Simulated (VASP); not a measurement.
Set up this calculation in VASP 6.6.1, as the native input.

- Task: single point
- Functional: PBE
- Dispersion: D3(BJ)
- Potentials or basis: VASP PAW PBE potentials, release 64 (Si, O)
- Cutoff: 600 eV
- k mesh: 6 × 6 × 4
- Occupations: tetrahedron
- Spin: no spin polarisation
- Dipole correction: no
- Further INCAR settings: ALGO = Normal; EDIFF = 1e-06; NBANDS = 34; ISYM = 0

The structure of SiO2 lies in POSCAR:

```
SiO2
1.0
    4.9152816797      0.0000000000      0.0000000000
   -2.4576408399      4.2567588014      0.0000000000
    0.0000000000      0.0000000000      5.4220874377
Si O
3 6
Direct
    0.4656200214      0.0035109264      0.6678259013
    0.0044274116      0.4672382059      0.3318714944
    0.5309901674      0.5300736822      0.0003026043
    0.2800832146      0.4073499470      0.2271025797
    0.5748665274      0.8586856392      0.8930218818
    0.1399119718      0.7419499576      0.5405605522
    0.4015324570      0.2738928776      0.7776728932
    0.8618891998      0.5739345062      0.1030364737
    0.7398952025      0.1427426854      0.4586056194
```

These files were run (other wordings do the same):

INCAR

```
SYSTEM = SiO2
ALGO = Normal
EDIFF = 1E-6
ENCUT = 600
GGA = PE
GGA_COMPAT = .FALSE.
ISIF = 2
ISMEAR = -5
ISYM = 0
IVDW = 12
LASPH = .TRUE.
LCHARG = .FALSE.
LREAL = .FALSE.
LWAVE = .FALSE.
NBANDS = 34
NELM = 120
PREC = Accurate
SIGMA = 0.05
```

KPOINTS

```
k-points
0
G
  6 6 4
  0 0 0
```

Potentials or basis: VASP PAW PBE potentials, release 64 (Si, O).

Run with:

```console
$ cat potpaw_PBE.64/Si/POTCAR potpaw_PBE.64/O/POTCAR > POTCAR
$ mpirun -np 1 vasp_std > vasp.out
```

Results of the run:

The pressure is -0.6 GPa, the largest force is 0.123 eV/Å and the band gap on the k mesh is 5.77 eV (least direct gap 6.03 eV). The dispersion energy per atom is -0.143 eV.

Wall time 6.3 min on 1 thread of Oxide Virtual Turin-like Processor (shared host), peak memory 0.4 GiB.
